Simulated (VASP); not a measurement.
TiB: single point with LDA

TiB:

```xyz
2
Lattice="0.0000 2.1010 2.1010 2.1010 0.0000 2.1010 2.1010 2.1010 0.0000" Properties=species:S:1:pos:R:3 pbc="T T T"
Ti    3.1515    3.1515    3.1515
B     0.0000    0.0000    0.0000
```

| Item | Value |
| --- | --- |
| Program | VASP 6.6.1 |
| Task | single point |
| Functional | LDA |
| Potentials or basis | VASP PAW LDA potentials, release 64 (Ti_sv, B) |
| Cutoff | 500 eV |
| k mesh | 22 × 22 × 22 |
| Occupations | gaussian, width 0.15 eV |
| Spin | no spin polarisation |

```
Pressure               : 105.7 GPa
Band gap on the k mesh : zero (an odd number of electrons rules out a gap without spin polarisation)
```

Levels at points of the mesh, in eV from the Fermi level:
```
           k point  band 4  band 5  band 6  band 7  band 8  band 9  band 10  band 11  band 12  band 13
(0.00, 0.00, 0.00)  -30.69   -8.87   -1.95   -1.95   -1.95    3.20     3.20    12.37    12.72    12.72
(0.50, 0.00, 0.00)  -30.80   -5.49   -2.40   -1.26   -1.26    4.13     4.13     5.90    10.05    10.05
(0.50, 0.50, 0.00)  -31.00   -4.72   -4.14    1.11    1.90    1.90     4.66     6.11     6.11     7.47
```

Wall time 44 s on 1 thread of Intel Xeon 8481C, on a shared host, peak memory 0.2 GiB.

Caveat: the cell stands under pressure; an odd number of electrons without spin polarisation forces a metal; a magnetic or distorted state may lie lower.
